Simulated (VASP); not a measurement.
# Cs7Pb8Cl24 (a cell with a defect) in VASP: single point with PBEsol

Aim: the single point of Cs7Pb8Cl24 (a cell with a defect) with PBEsol.

Everything below comes from runs of VASP 6.6.1. Logs are shortened: lines on timing, memory, paths and dates and some standing lists are left out, and cuts for length are marked.

### 1 The cell of the first run

The cell holds a defect, 39 atoms: a = 11.234 Å, b = 11.234 Å, c = 11.234 Å, α = 90.00°, β = 90.00°, γ = 90.00°.

### 2 Single point, PBEsol

The input, INCAR:

```
SYSTEM = Cs7Pb8Cl24
ALGO = Normal
EDIFF = 1E-6
ENCUT = 520
GGA = PS
ISIF = 2
ISMEAR = -1
ISYM = 0
LASPH = .True.
LCHARG = .True.
LELF = .True.
LREAL = Auto
LVHAR = .True.
LWAVE = .False.
NBANDS = 196
NELECT = 344.0
NELM = 80
PREC = Accurate
SIGMA = 0.05
```

The input, KPOINTS:

```
Automatic mesh
0
Gamma
  1 1 1
  0.25 0.25 0.25
```

The input, POSCAR:

```
Cs7Pb8Cl24
1.0
   11.2343380000      0.0000000000      0.0000000000
    0.0000000000     11.2343380000      0.0000000000
    0.0000000000      0.0000000000     11.2343380000
Cs Pb Cl
7 8 24
Direct
    0.0035570000      0.9995900000      0.9823450000
    0.0080330000      0.0007510000      0.4838310000
    0.0057510000      0.4996700000      0.0163660000
    0.9956930000      0.5050140000      0.4863920000
    0.4945410000      0.0013050000      0.0053870000
    0.4974200000      0.9994510000      0.5636920000
    0.5565330000      0.4997430000      0.9992940000
    0.2515120000      0.2504510000      0.2503990000
    0.2460070000      0.2519500000      0.7514160000
    0.2514810000      0.7515990000      0.2487620000
    0.2460110000      0.7480740000      0.7506470000
    0.7489410000      0.2468360000      0.2498290000
    0.7525810000      0.2479650000      0.7483530000
    0.7487460000      0.7544640000      0.2483190000
    0.7520300000      0.7512970000      0.7477380000
    0.2029180000      0.2603040000      0.0009470000
    0.2663060000      0.2034750000      0.5015750000
    0.2018970000      0.7397660000      0.0002380000
    0.2650880000      0.7957700000      0.5007840000
    0.7883310000      0.2758920000      0.9987250000
    0.7329820000      0.1972930000      0.4995010000
    0.7884280000      0.7238990000      0.9984500000
    0.7335330000      0.8003140000      0.4990680000
    0.9996730000      0.2478700000      0.2853910000
    0.0000700000      0.2029770000      0.7253600000
    0.9993250000      0.7554080000      0.2828660000
    0.9997590000      0.7944940000      0.7230040000
    0.5006890000      0.2538080000      0.1936780000
    0.5003920000      0.2566190000      0.7919630000
    0.5003140000      0.7474670000      0.1925750000
    0.5002110000      0.7419990000      0.7910840000
    0.2389440000      0.0010750000      0.2120020000
    0.2711900000      0.9997750000      0.7861210000
    0.2194860000      0.5011480000      0.2615540000
    0.1892090000      0.5000100000      0.7361480000
    0.7605600000      0.0011130000      0.1967360000
    0.7258520000      0.9998190000      0.7929030000
    0.7692400000      0.5009930000      0.2550070000
    0.7900020000      0.4999050000      0.7359720000
```

Potentials or basis: VASP PAW PBE potentials, release 64 (Cs_sv, Pb_d, Cl).

The run is started by

```
cat potpaw_PBE.64/Cs_sv/POTCAR potpaw_PBE.64/Pb_d/POTCAR potpaw_PBE.64/Cl/POTCAR > POTCAR
mpirun -np 1 vasp_std > vasp.out
```

OUTCAR:

```text
SYSTEM = Cs7Pb8Cl24
   EDIFF = 1E-6
   ENCUT = 520
   GGA = PS
   ISIF = 2
   ISMEAR = -1
   ISYM = 0
   LASPH = .True.
   LREAL = Auto
   NELECT = 344.0
   NELM = 80
   PREC = Accurate

 ion  position               nearest neighbor table
   1  0.004  1.000  0.982-
   2  0.008  0.001  0.484-
   3  0.006  0.500  0.016-
   4  0.996  0.505  0.486-
   5  0.495  0.001  0.005-
   6  0.497  0.999  0.564-
   7  0.557  0.500  0.999-
   8  0.252  0.250  0.250-  32 2.84  34 2.84  24 2.86  16 2.86  28 2.87  17 2.88
   9  0.246  0.252  0.751-  25 2.83  16 2.85  35 2.86  17 2.87  33 2.87  29 2.89
  10  0.251  0.752  0.249-  32 2.84  34 2.84  18 2.85  26 2.86  30 2.87  19 2.88
  11  0.246  0.748  0.751-  27 2.83  18 2.85  35 2.86  19 2.87  33 2.87  31 2.89
  12  0.749  0.247  0.250-  36 2.83  24 2.85  28 2.86  38 2.86  21 2.87  20 2.87
  13  0.753  0.248  0.748-  25 2.84  37 2.85  20 2.86  21 2.86  39 2.86  29 2.88
  14  0.749  0.754  0.248-  36 2.83  26 2.84  38 2.86  30 2.86  22 2.86  23 2.87
  15  0.752  0.751  0.748-  27 2.84  37 2.85  23 2.85  39 2.86  22 2.86  31 2.87
  16  0.203  0.260  0.001-   9 2.85   8 2.86
  17  0.266  0.203  0.502-   9 2.87   8 2.88
  18  0.202  0.740  0.000-  11 2.85  10 2.85
  19  0.265  0.796  0.501-  11 2.87  10 2.88
  20  0.788  0.276  0.999-  13 2.86  12 2.87
  21  0.733  0.197  0.500-  13 2.86  12 2.87
[... 16 lines left out ...]
  38  0.769  0.501  0.255-  14 2.86  12 2.86
  39  0.790  0.500  0.736-  15 2.86  13 2.86

IMPORTANT INFORMATION: All symmetrisations will be switched off!
NOSYMM: (Re-)initialisation of all symmetry stuff for point group C_1.

----------------------------------------------------------------------------------------

                                     Primitive cell

  volume of cell :    1417.8897

  direct lattice vectors                    reciprocal lattice vectors
    11.234338000  0.000000000  0.000000000     0.089012811  0.000000000  0.000000000
     0.000000000 11.234338000  0.000000000     0.000000000  0.089012811  0.000000000
     0.000000000  0.000000000 11.234338000     0.000000000  0.000000000  0.089012811

  length of vectors
    11.234338000 11.234338000 11.234338000     0.089012811  0.089012811  0.089012811

  position of ions in fractional coordinates (direct lattice)
     0.003557000  0.999590000  0.982345000
     0.008033000  0.000751000  0.483831000
     0.005751000  0.499670000  0.016366000
     0.995693000  0.505014000  0.486392000
     0.494541000  0.001305000  0.005387000
     0.497420000  0.999451000  0.563692000
[... 31 lines left out ...]
     0.769240000  0.500993000  0.255007000
     0.790002000  0.499905000  0.735972000

  ion indices of the primitive-cell ions
   primitive index   ion index
                 1           1
                 2           2
                 3           3
                 4           4
                 5           5
                 6           6
[... 31 lines left out ...]
                38          38
                39          39

----------------------------------------------------------------------------------------

 KPOINTS: Automatic mesh

Automatic generation of k-mesh.
 Grid dimensions read from file:
 generate k-points for:    1    1    1

 Generating k-lattice:

  Cartesian coordinates                     Fractional coordinates (reciprocal lattice)
     0.089012811  0.000000000  0.000000000     1.000000000  0.000000000  0.000000000
     0.000000000  0.089012811  0.000000000     0.000000000  1.000000000  0.000000000
     0.000000000  0.000000000  0.089012811     0.000000000  0.000000000  1.000000000

  Length of vectors
     0.089012811  0.089012811  0.089012811

  Shift w.r.t. Gamma in fractional coordinates (k-lattice)
     0.250000000  0.250000000  0.250000000

 Subroutine IBZKPT returns following result:
 ===========================================

 Found      4 irreducible k-points:

 Following reciprocal coordinates:
            Coordinates               Weight
  0.250000  0.250000  0.250000      2.000000
 -0.250000  0.250000  0.250000      2.000000
 -0.250000 -0.250000  0.250000      2.000000
  0.250000 -0.250000  0.250000      2.000000
   k-points           NKPTS =      4   k-points in BZ     NKDIM =      4   number of bands    NBANDS=    196
   number of dos      NEDOS =    301   number of ions     NIONS =     39
   total plane-waves  NPLWV = 592704
   dimension x,y,z NGX =    84 NGY =   84 NGZ =   84
   dimension x,y,z NGXF=   168 NGYF=  168 NGZF=  168
   ions per type =               7   8  24
   NGX,Y,Z   is equivalent  to a cutoff of  12.43, 12.43, 12.43 a.u.
   NGXF,Y,Z  is equivalent  to a cutoff of  24.86, 24.86, 24.86 a.u.
 SYSTEM =  Cs7Pb8Cl24
   PREC   = accura    normal or accurate (medium, high low for compatibility)
   ISTART =      0    job   : 0-new  1-cont  2-samecut
   ICHARG =      2    charge: 1-file 2-atom 10-const
   ISPIN  =      1    spin polarized calculation?
   LNONCOLLINEAR =      F non collinear calculations
   LSORBIT =      F    spin-orbit coupling
   LASPH  =      T    aspherical Exc in radial PAW
   ENCUT  =  520.0 eV  38.22 Ry    6.18 a.u.  20.89 20.89 20.89*2*pi/ulx,y,z
   NELM   =     80;   NELMIN=  2; NELMDL= -5     # of ELM steps
   EDIFF  = 0.1E-05   stopping-criterion for ELM
   LREAL  =      T    real-space projection
   EDIFFG = 0.1E-04   stopping-criterion for IOM
   NSW    =      0    number of steps for IOM
   IBRION =     -1    ionic relax: 0-MD 1-quasi-New 2-CG
   NFREE  =      0    steps in history (QN), initial steepest desc. (CG)
   ISIF   =      2    stress and relaxation
   ISYM   =      0    0-nonsym 1-usesym 2-fastsym
   POTIM  = 0.5000    time-step for ionic-motion
   TEBEG  =    0.0;   TEEND  =   0.0 temperature during run
   PSTRESS=    0.0 pullay stress
   NELECT =     344.0000    total number of electrons
   NUPDOWN=      -1.0000    fix difference up-down
   EMIN   =  10.00;   EMAX   =-10.00  energy-range for DOS
   EFERMI =   0.00;   METHOD = LEGACY
   ISMEAR =    -1;   SIGMA  =   0.05  broadening in eV -4-tet -1-fermi 0-gaus
   EFERMI_NEDOS =   21; number of points for ismear=-14 and -15
   IALGO  =     38    algorithm
   IMIX   =      4    mixing-type and parameters
     AMIX     =   0.40;   BMIX     =  1.00
     AMIX_MAG =   1.60;   BMIX_MAG =  1.00
  volume/ion in A,a.u.               =      36.36       245.34
  Fermi-wavevector in a.u.,A,eV,Ry     =   1.021050  1.929504 14.184648  1.042542
  Thomas-Fermi vector in A             =   2.154653
   LORBIT       =      0    0 simple, 1 ext, 2 COOP (PROOUT), +10 PAW based schemes
   GGA     = PS    functional components
   LHFCALC =     F    Hartree Fock is set to
   AEXX    =    0.0000 exact exchange contribution
   IVDW    =     0    specifies the selected vdW correction
   LEPSILON=     F    determine dielectric tensor
   LRPA    =     F    only Hartree local field effects (RPA)
 non-spin polarized calculation
  energy-cutoff  :      520.00
  volume of cell :     1417.89
 maximum number of plane-waves:     38184
   NGX = 41   NGY = 41   NGZ = 41

 number of electron     343.9999992 magnetization

 Free energy of the ion-electron system (eV)
  ---------------------------------------------------
  ext. energy  EPLUGINS =         0.00000000
  ---------------------------------------------------
  free energy    TOTEN  =      -142.16048442 eV

  energy without entropy =     -142.16048442  energy(sigma->0) =     -142.16048442

 E-fermi :   1.4949     XC(G=0):  -7.7696

 val. band max:        0.2184770437   @ k =  -0.2500  -0.2500   0.2500
 cond. band min:       3.6351613151   @ k =  -0.2500  -0.2500   0.2500
 fundamental gap:      3.4166842715
 Fermi energy:         1.4948617647

 k-point     1 :       0.2500    0.2500    0.2500
  band No.  band energies     occupation
      1     -19.8452      2.00000
      2     -19.8285      2.00000
      3     -19.7439      2.00000
      4     -19.6416      2.00000
      5     -19.5810      2.00000
      6     -19.5660      2.00000
[... 176 lines left out ...]
    183       4.3092      0.00000
    184       4.3821      0.00000

 k-point     2 :      -0.2500    0.2500    0.2500
  band No.  band energies     occupation
      1     -19.8452      2.00000
      2     -19.8285      2.00000
      3     -19.7439      2.00000
      4     -19.6416      2.00000
      5     -19.5810      2.00000
      6     -19.5660      2.00000
[... 176 lines left out ...]
    183       4.3160      0.00000
    184       4.3835      0.00000

 k-point     3 :      -0.2500   -0.2500    0.2500
  band No.  band energies     occupation
      1     -19.8452      2.00000
      2     -19.8285      2.00000
      3     -19.7439      2.00000
      4     -19.6416      2.00000
      5     -19.5810      2.00000
      6     -19.5660      2.00000
[... 176 lines left out ...]
    183       4.3172      0.00000
    184       4.3872      0.00000

 k-point     4 :       0.2500   -0.2500    0.2500
  band No.  band energies     occupation
      1     -19.8452      2.00000
      2     -19.8285      2.00000
      3     -19.7439      2.00000
      4     -19.6416      2.00000
      5     -19.5810      2.00000
      6     -19.5660      2.00000
[... 176 lines left out ...]
    183       4.3105      0.00000
    184       4.3859      0.00000
 [bands above 184 left out]

------------------------ aborting loop because EDIFF is reached ----------------------------------------

  FORCE on cell =-STRESS in cart. coord.  units (eV):
  Direction    XX          YY          ZZ          XY          YZ          ZX
  --------------------------------------------------------------------------------------
  -------------------------------------------------------------------------------------
  Total        1.5349619      2.2935407      0.5894030      0.0014919     -0.0868437      0.0188449
  in kB        1.7344657      2.5916394      0.6660096      0.0016859     -0.0981310      0.0212942
  external PRESSURE =       1.6640382 kB  Pullay stress =       0.0000000 kB

 VOLUME and BASIS-vectors are now :
 -----------------------------------------------------------------------------
  energy-cutoff  :      520.00
  volume of cell :     1417.89
      direct lattice vectors                 reciprocal lattice vectors
    11.234338000  0.000000000  0.000000000     0.089012811  0.000000000  0.000000000
     0.000000000 11.234338000  0.000000000     0.000000000  0.089012811  0.000000000
     0.000000000  0.000000000 11.234338000     0.000000000  0.000000000  0.089012811

 POSITION                                       TOTAL-FORCE (eV/Angst)
 -----------------------------------------------------------------------------------
      0.03996     11.22973     11.03600         0.000640     -0.000004      0.005219
      0.09025      0.00844      5.43552        -0.002167     -0.001778     -0.008485
      0.06461      5.61346      0.18386         0.001515      0.001845     -0.003064
     11.18595      5.67350      5.46429        -0.000369      0.000658      0.003066
      5.55584      0.01466      0.06052        -0.003276     -0.001705      0.006970
      5.58818     11.22817      6.33271        -0.003939     -0.001709     -0.001194
[... 31 lines left out ...]
      8.64190      5.62832      2.86483         0.000756     -0.001943      0.001748
      8.87515      5.61610      8.26816        -0.001934     -0.002818     -0.000913
 -----------------------------------------------------------------------------------
    total drift:                                0.004237     -0.001941      0.018190

  FREE ENERGIE OF THE ION-ELECTRON SYSTEM (eV)
  ---------------------------------------------------
  free  energy   TOTEN  =      -142.1604844229 eV

  energy  without entropy=     -142.1604844228  energy(sigma->0) =     -142.16048442
```

It took 72 min on 1 thread of Intel Xeon 8259CL, shared host; peak memory 1.5 GiB.

Results:

```
Free energy   : -142.1605 eV
Largest force : 0.019 eV/Å
```

Forces in eV/Å, atoms in the order of the input:
```
Cs   0.001  0.000  0.005
Cs  -0.002 -0.002 -0.008
Cs   0.002  0.002 -0.003
Cs   0.000  0.001  0.003
Cs  -0.003 -0.002  0.007
Cs  -0.004 -0.002 -0.001
Cs  -0.005  0.002  0.001
Pb  -0.006 -0.006 -0.013
Pb   0.003  0.001  0.002
Pb  -0.007 -0.001  0.004
Pb   0.003 -0.008  0.007
Pb   0.001  0.002 -0.007
Pb  -0.003  0.013  0.008
Pb  -0.003  0.003  0.004
Pb  -0.001 -0.016  0.009
Cl   0.004  0.000 -0.002
Cl   0.003  0.000  0.007
Cl   0.006  0.004 -0.011
Cl   0.002  0.001  0.007
Cl  -0.004 -0.003  0.007
Cl   0.001 -0.001  0.003
Cl  -0.001  0.006 -0.006
Cl   0.000  0.004  0.002
Cl   0.003  0.006  0.000
Cl  -0.003  0.004  0.000
Cl   0.006 -0.003  0.001
Cl  -0.001  0.002 -0.001
Cl  -0.002  0.002  0.002
Cl   0.006  0.002 -0.003
Cl   0.002  0.000 -0.002
Cl   0.004  0.004 -0.001
Cl   0.006  0.002  0.001
Cl  -0.002  0.004 -0.016
Cl  -0.003 -0.002  0.001
Cl   0.005 -0.005  0.002
Cl  -0.005 -0.006  0.000
Cl   0.000 -0.003 -0.008
Cl   0.001 -0.002  0.002
Cl  -0.002 -0.003 -0.001
```

Levels at points of the mesh, in eV from the Fermi level:
```csv
k point,band 168,band 169,band 170,band 171,band 172,band 173,band 174,band 175,band 176,band 177
"(0.25, 0.25, 0.25)",-2.04,-1.72,-1.68,-1.65,-1.28,2.15,2.18,2.26,2.43,2.45
```

Caveat: the cell carries a net charge on a neutralising background, which shifts energy and pressure; the cell is charged against a uniform background, so pressure and absolute levels hang on convention; the PAW data sets were made with another functional, which shifts forces and pressure a little; spin-orbit coupling is left out, which moves the levels of the heavy elements.
